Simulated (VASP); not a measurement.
# Ga15H2N16 (a cell with a defect) (V_Ga-H2) in VASP: relaxation of the atoms with PBE

Aim: the relaxation of the atoms of Ga15H2N16 (a cell with a defect) (V_Ga-H2) with PBE.

Program: VASP 6.6.1. These are calculated values, not measurements. Logs are shortened: lines on timing, memory, paths and dates and some standing lists are left out, and cuts for length are marked.

### Step 1. The cell of the first run

The cell holds a defect, 33 atoms: a = 6.437 Å, b = 6.437 Å, c = 10.487 Å, α = 90.00°, β = 90.00°, γ = 120.00°.

### Step 2. Relaxation of the atoms, PBE

File INCAR:

```
PREC     = Accurate       # precision mode
ENCUT    = 520            # plane-wave cutoff, eV
EDIFF    = 1E-6           # SCF threshold, eV
ISMEAR   = 0              # smearing method
SIGMA    = 0.01           # smearing width, eV
LREAL    = Auto         
LASPH    = T              # aspherical terms in the spheres
NELM     = 60             # most SCF steps
ALGO     = Normal         # electronic algorithm
ISIF     = 2              # what is computed and relaxed
LWAVE    = F              # write WAVECAR
LCHARG   = F              # write CHGCAR
GGA      = PE             # functional
IBRION   = 2              # ionic algorithm
NSW      = 100            # ionic steps
EDIFFG   = -0.03          # ionic threshold
NELECT   = 278.0
```

File KPOINTS:

```
Automatic mesh
0
Gamma
  1 1 1
  0.25 0.25 0.25
```

File POSCAR:

```
Ga15H2N16
1.0
    6.4372426900      0.0000000000      0.0000000000
   -3.2186213500      5.5748157000      0.0000000000
    0.0000000000      0.0000000000     10.4870679900
Ga N H
15 16 2
Direct
    0.3333333300      0.1666666700      0.2495684300
    0.1666666700      0.3333333300      0.4995684300
    0.3333333300      0.1666666700      0.7495684300
    0.1666666700      0.3333333300      0.9995684300
    0.3333333300      0.6666666700      0.2495684300
    0.1666666700      0.8333333300      0.4995684300
    0.3333333300      0.6666666700      0.7495684300
    0.1666666700      0.8333333300      0.9995684300
    0.8333333300      0.1666666700      0.2495684300
    0.8333333300      0.1666666700      0.7495684300
    0.6666666700      0.3333333300      0.9995684300
    0.8333333300      0.6666666700      0.2495684300
    0.6666666700      0.8333333300      0.4995684300
    0.8333333300      0.6666666700      0.7495684300
    0.6666666700      0.8333333300      0.9995684300
    0.3333333300      0.1666666700      0.4379315700
    0.1666666700      0.3333333300      0.1879315700
    0.3333333300      0.1666666700      0.9379315700
    0.1666666700      0.3333333300      0.6879315700
    0.3333333300      0.6666666700      0.4379315700
    0.1666666700      0.8333333300      0.1879315700
    0.3333333300      0.6666666700      0.9379315700
    0.1666666700      0.8333333300      0.6879315700
    0.8333333300      0.1666666700      0.4379315700
    0.6666666700      0.3333333300      0.1879315700
    0.8333333300      0.1666666700      0.9379315700
    0.6666666700      0.3333333300      0.6879315700
    0.8333333300      0.6666666700      0.4379315700
    0.6666666700      0.8333333300      0.1879315700
    0.8333333300      0.6666666700      0.9379315700
    0.6666666700      0.8333333300      0.6879315700
    0.5094880000      0.2547440000      0.4705030000
    0.7452560000      0.2547440000      0.4705030000
```

Potentials or basis: VASP PAW PBE potentials, release 64 (Ga_d, N, H).

On the command line:

```
> cat potpaw_PBE.64/Ga_d/POTCAR potpaw_PBE.64/N/POTCAR potpaw_PBE.64/H/POTCAR > POTCAR
> mpirun -np 1 vasp_std > vasp.out
```

OUTCAR:

```text
PREC = Accurate
   ENCUT = 520
   EDIFF = 1E-6
   ISMEAR = 0
   LREAL = Auto
   LASPH = T
   NELM = 60
   ISIF = 2
   GGA = PE
   IBRION = 2
   NSW = 100
   EDIFFG = -0.03
   NELECT = 278.0

 ion  position               nearest neighbor table
   1  0.333  0.167  0.250-  17 1.97  25 1.97  21 1.97  16 1.98
   2  0.167  0.333  0.500-  16 1.97  24 1.97  20 1.97  19 1.98
   3  0.333  0.167  0.750-  19 1.97  27 1.97  23 1.97  18 1.98
   4  0.167  0.333  1.000-  18 1.97  26 1.97  22 1.97  17 1.98
   5  0.333  0.667  0.250-  21 1.97  29 1.97  17 1.97  20 1.98
   6  0.167  0.833  0.500-  20 1.97  28 1.97  16 1.97  23 1.98
[... 18 lines left out ...]
  25  0.667  0.333  0.188-   9 1.97   1 1.97  12 1.97  11 1.98
  26  0.833  0.167  0.938-  11 1.97   4 1.97  15 1.97  10 1.98
  27  0.667  0.333  0.688-  10 1.97   3 1.97  14 1.97
  28  0.833  0.667  0.438-  13 1.97   6 1.97  12 1.98
  29  0.667  0.833  0.188-  12 1.97   5 1.97   9 1.97  15 1.98
  30  0.833  0.667  0.938-  15 1.97   8 1.97  11 1.97  14 1.98
  31  0.667  0.833  0.688-  14 1.97   7 1.97  10 1.97  13 1.98
  32  0.509  0.255  0.471-  16 1.04
  33  0.745  0.255  0.471-  24 1.04

  LATTYP: Found a hexagonal cell.
 ALAT       =     6.4372426900
 C/A-ratio  =     1.6291242221

  Lattice vectors:

 A1 = (   6.4372426900,   0.0000000000,   0.0000000000)
 A2 = (  -3.2186213500,   5.5748157000,   0.0000000000)
 A3 = (   0.0000000000,   0.0000000000,  10.4870679900)

Analysis of symmetry for initial positions (statically):
=====================================================================
 Subroutine PRICEL returns:
 Original cell was already a primitive cell.

 Routine SETGRP: Setting up the symmetry group for a
 hexagonal supercell.

 Subroutine GETGRP returns: Found  2 space group operations
 (whereof  2 operations were pure point group operations)
 out of a pool of 24 trial point group operations.

The static configuration has the point symmetry C_1h.

Analysis of symmetry for dynamics (positions and initial velocities):
=====================================================================
 Subroutine PRICEL returns:
 Original cell was already a primitive cell.

 Routine SETGRP: Setting up the symmetry group for a
 hexagonal supercell.

 Subroutine GETGRP returns: Found  2 space group operations
 (whereof  2 operations were pure point group operations)
 out of a pool of 24 trial point group operations.

The dynamic configuration has the point symmetry C_1h.

 Subroutine INISYM returns: Found  2 space group operations
 (whereof  2 operations are pure point group operations),
[... 159 lines left out ...]
  Thomas-Fermi vector in A             =   2.593988
   LORBIT       =      0    0 simple, 1 ext, 2 COOP (PROOUT), +10 PAW based schemes
   GGA     = PE    functional components
   LHFCALC =     F    Hartree Fock is set to
   AEXX    =    0.0000 exact exchange contribution
   IVDW    =     0    specifies the selected vdW correction
   LEPSILON=     F    determine dielectric tensor
   LRPA    =     F    only Hartree local field effects (RPA)
 conjugate gradient relaxation of ions
 non-spin polarized calculation
 Gauss-broadening in eV      SIGMA  =   0.01
  energy-cutoff  :      520.00
  volume of cell :      376.34
 maximum number of plane-waves:     10144
   NGX = 23   NGY = 23   NGZ = 39

--------------------------------------- Ionic step        1  -------------------------------------------

 number of electron     277.9999673 magnetization

 Free energy of the ion-electron system (eV)
  ---------------------------------------------------
  ext. energy  EPLUGINS =         0.00000000
  ---------------------------------------------------
  free energy    TOTEN  =      -194.35427555 eV

  energy without entropy =     -194.35427555  energy(sigma->0) =     -194.35427555

------------------------ aborting loop because EDIFF is reached ----------------------------------------

  FORCE on cell =-STRESS in cart. coord.  units (eV):
  Direction    XX          YY          ZZ          XY          YZ          ZX
  --------------------------------------------------------------------------------------
  -------------------------------------------------------------------------------------
  Total        2.8653290      4.4225930     13.7809622     -0.0000000     -1.2189188      0.0000000
  in kB       12.1983362     18.8279519     58.6685888     -0.0000000     -5.1892057      0.0000000
  external PRESSURE =      29.8982923 kB  Pullay stress =       0.0000000 kB
[... 182 lines left out ...]
  FREE ENERGIE OF THE ION-ELECTRON SYSTEM (eV)
  ---------------------------------------------------
  free  energy   TOTEN  =      -194.7739874674 eV

  energy  without entropy=     -194.7739874674  energy(sigma->0) =     -194.77398747

[... ionic steps 4 to 14 ...]

--------------------------------------- Ionic step       15  -------------------------------------------

 number of electron     277.9999902 magnetization

------------------------ aborting loop because EDIFF is reached ----------------------------------------
[... 129 lines left out ...]
--------------------------------------- Ionic step       17  -------------------------------------------

 number of electron     277.9999904 magnetization

 Free energy of the ion-electron system (eV)
  ---------------------------------------------------
  ext. energy  EPLUGINS =         0.00000000
  ---------------------------------------------------
  free energy    TOTEN  =      -194.87359038 eV

  energy without entropy =     -194.87359038  energy(sigma->0) =     -194.87359038

 E-fermi :   5.0530     XC(G=0): -11.3719

 val. band max:        4.9470539657   @ k =   0.5000   0.2500   0.2500
 cond. band min:       8.6079264475   @ k =   0.5000   0.2500   0.2500
 fundamental gap:      3.6608724819
 Fermi energy:         5.0530237386

 k-point     1 :       0.2500    0.2500    0.2500
  band No.  band energies     occupation
      1     -11.1299      2.00000
      2     -10.8497      2.00000
      3     -10.7143      2.00000
      4     -10.5385      2.00000
      5     -10.4816      2.00000
      6     -10.4499      2.00000
[... 451 lines left out ...]
    150      10.7133      0.00000
    151      10.7710      0.00000
 [bands above 151 left out]

------------------------ aborting loop because EDIFF is reached ----------------------------------------

  FORCE on cell =-STRESS in cart. coord.  units (eV):
  Direction    XX          YY          ZZ          XY          YZ          ZX
  --------------------------------------------------------------------------------------
  -------------------------------------------------------------------------------------
  Total        7.3808759      5.3779847     13.2881957     -0.0000000     -0.7393186      0.0000000
  in kB       31.4220130     22.8952646     56.5707734     -0.0000000     -3.1474422      0.0000000
  external PRESSURE =      36.9626837 kB  Pullay stress =       0.0000000 kB
[... 48 lines left out ...]
  FREE ENERGIE OF THE ION-ELECTRON SYSTEM (eV)
  ---------------------------------------------------
  free  energy   TOTEN  =      -194.8735903799 eV

  energy  without entropy=     -194.8735903799  energy(sigma->0) =     -194.87359038

 reached required accuracy - stopping structural energy minimisation
```

CONTCAR:

```text
Ga15H2N16
   1.00000000000000
     6.4372426899999997    0.0000000000000000    0.0000000000000000
    -3.2186213499999998    5.5748157000000003    0.0000000000000000
     0.0000000000000000    0.0000000000000000   10.4870679899999999
  Ga              N               H
    15    16     2
Direct
     0.3351117361033679    0.1672284654402621    0.2477798854430202
     0.1689498512690412    0.3378996925380888    0.5012548260453780
     0.3401862361817889    0.1686781266742263    0.7471681512983648
     0.1662853450725637    0.3325706801451336    0.9989107831142433
     0.3337861003667769    0.6675722107335476    0.2500022579076707
     0.1556707911153579    0.8246130451489696    0.5000892661005206
[... 25 lines left out ...]
     0.4956772564547536    0.2652153742844424    0.4714762688302675
     0.7695381178296814    0.2652153742844424    0.4714762688302675

  0.00000000E+00  0.00000000E+00  0.00000000E+00
  0.00000000E+00  0.00000000E+00  0.00000000E+00
  0.00000000E+00  0.00000000E+00  0.00000000E+00
  0.00000000E+00  0.00000000E+00  0.00000000E+00
  0.00000000E+00  0.00000000E+00  0.00000000E+00
  0.00000000E+00  0.00000000E+00  0.00000000E+00
[... 25 lines left out ...]
  0.00000000E+00  0.00000000E+00  0.00000000E+00
  0.00000000E+00  0.00000000E+00  0.00000000E+00
```

It took 37 min on 1 thread of Intel Xeon 6975P-C (Granite Rapids), shared host; peak memory 0.56 GiB.

Results:

```yaml
Free_energy: -194.8736 eV
Energy_gained_by_relaxing: 15.7 meV/atom
Ionic_steps: 17
Largest_force_after_relaxing: 0.027 eV/Å
```

Forces on the atoms (eV/Å):
```
Ga   0.000  0.004  0.005
Ga   0.000  0.007  0.008
Ga   0.007 -0.015  0.000
Ga   0.000 -0.002 -0.009
Ga   0.000  0.007 -0.001
Ga   0.001  0.009  0.006
Ga   0.000  0.004 -0.004
Ga  -0.005 -0.004 -0.001
Ga   0.000  0.004  0.005
Ga  -0.007 -0.015  0.000
Ga   0.000 -0.006 -0.005
Ga   0.000  0.000  0.010
Ga  -0.001  0.009  0.006
Ga   0.000 -0.015  0.007
Ga   0.005 -0.004 -0.001
N   -0.008  0.000  0.000
N    0.000  0.005  0.014
N    0.001 -0.010  0.005
N    0.000 -0.006 -0.013
N    0.000  0.008  0.003
N   -0.009  0.002  0.007
N    0.000  0.005 -0.002
N    0.000 -0.012 -0.014
N    0.008  0.000  0.000
N    0.000  0.003  0.005
N   -0.001 -0.010  0.005
N    0.000 -0.009  0.004
N    0.000  0.010 -0.005
N    0.009  0.002  0.007
N    0.000 -0.002 -0.011
N    0.000 -0.012 -0.014
H    0.015  0.021 -0.009
H   -0.015  0.021 -0.009
```

Step by step:
```csv
step,energy change (eV),largest force (eV/Å),pressure (GPa)
1,0.0000,1.7505,2.99
2,-0.3855,0.7676,3.52
3,-0.4197,0.7249,3.32
4,-0.4697,0.7873,3.63
5,-0.4698,0.8061,3.64
6,-0.4968,0.3840,3.60
7,-0.4968,0.3875,3.61
8,-0.5111,0.1655,3.68
9,-0.5130,0.1778,3.72
10,-0.5164,0.0834,3.74
11,-0.5172,0.0908,3.75
12,-0.5179,0.1090,3.72
13,-0.5179,0.1059,3.72
14,-0.5186,0.0500,3.71
15,-0.5188,0.0385,3.71
16,-0.5191,0.0311,3.70
17,-0.5193,0.0274,3.70
```

Final structure:
```xyz
33
Lattice="6.4372 0.0000 0.0000 -3.2186 5.5748 0.0000 0.0000 0.0000 10.4871" Properties=species:S:1:pos:R:3 pbc="T T T"
Ga    1.6190    0.9323    2.5985
Ga    0.0000    1.8837    5.2567
Ga    1.6469    0.9403    7.8356
Ga    0.0000    1.8540   10.4756
Ga    0.0000    3.7216    2.6218
Ga   -1.6520    4.5971    5.2445
Ga    0.0000    3.7191    7.8501
Ga   -1.6164    4.6437   10.4775
Ga    4.8183    0.9323    2.5985
Ga    4.7903    0.9403    7.8356
Ga    3.2186    1.8609   10.4557
Ga    3.2186    3.7210    2.6732
Ga    1.6520    4.5971    5.2445
Ga    3.2186    3.6549    7.8145
Ga    1.6164    4.6437   10.4775
N     1.5544    0.9105    4.5718
N     0.0000    1.8612    1.9733
N     1.6000    0.9233    9.8546
N     0.0000    1.8535    7.2261
N     0.0000    3.7290    4.5989
N    -1.6044    4.6458    1.9680
N     0.0000    3.7149    9.8397
N    -1.6140    4.6412    7.2276
N     4.8829    0.9105    4.5718
N     3.2186    1.8663    1.9654
N     4.8373    0.9233    9.8546
N     3.2186    1.8358    7.2680
N     3.2186    3.7552    4.5745
N     1.6044    4.6458    1.9680
N     3.2186    3.7222    9.8454
N     1.6140    4.6412    7.2276
H     2.3372    1.4785    4.9444
H     4.1001    1.4785    4.9444
```

Levels at points of the mesh, in eV from the Fermi level:
| k point | band 135 | band 136 | band 137 | band 138 | band 139 | band 140 | band 141 | band 142 | band 143 | band 144 |
| --- | --- | --- | --- | --- | --- | --- | --- | --- | --- | --- |
| (0.25, 0.25, 0.25) | -1.45 | -1.19 | -1.13 | -0.76 | -0.12 | 3.57 | 4.33 | 4.44 | 4.53 | 4.58 |

Caveat: the k points lie up to 1.13 Å⁻¹ apart; the cell carries a net charge on a neutralising background, which shifts energy and pressure; the cell is charged against a uniform background, so pressure and absolute levels hang on convention.
